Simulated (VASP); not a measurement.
HfO2:

```
Hf O
1.0
     0.00000    2.51608    2.51608
     2.51608    0.00000    2.51608
     2.51608    2.51608    0.00000
Hf O
1 2
Direct
  0.00000 0.00000 0.00000
  0.75000 0.75000 0.75000
  0.25000 0.25000 0.25000
```

- Program: VASP 6.6.1
- Task: relaxation of cell and atoms
- Functional: PBE
- Potentials or basis: VASP PAW PBE potentials, release 64 (Hf_pv, O)
- Cutoff: 600 eV
- k mesh: 8 × 8 × 8
- Occupations: gaussian, width 0.1 eV
- Spin: no spin polarisation

At the start: pressure 6.1 GPa; volume 10.62 Å³/atom.

Problem. Where does the relaxation end?

Solution. Over 3 steps the energy falls by 4.6 meV/atom and the volume is 10.87 Å³/atom (+2.4 %); space group Fm-3m (No. 225, to 0.1 Å) before and after.

Step by step:
```csv
step,energy change (eV),largest force (eV/Å),pressure (GPa),volume (Å³)
1,0.0000,0.0000,6.09,31.86
2,0.0164,0.0000,-8.11,33.75
3,-0.0138,0.0000,-0.05,32.61
```

Final structure:
```
Hf O
1.0
     0.00000    2.53564    2.53564
     2.53564    0.00000    2.53564
     2.53564    2.53564    0.00000
Hf O
1 2
Direct
  0.00000 0.00000 0.00000
  0.75000 0.75000 0.75000
  0.25000 0.25000 0.25000
```

Time and hardware: the PBE cell relaxation behind this (3 atoms in its input) needed 40 s of wall time on one MPI rank of Intel Xeon (Emerald Rapids). Command: `mpirun -np 1 vasp_std > vasp.out`. The host was shared with other jobs, which can slow a run.
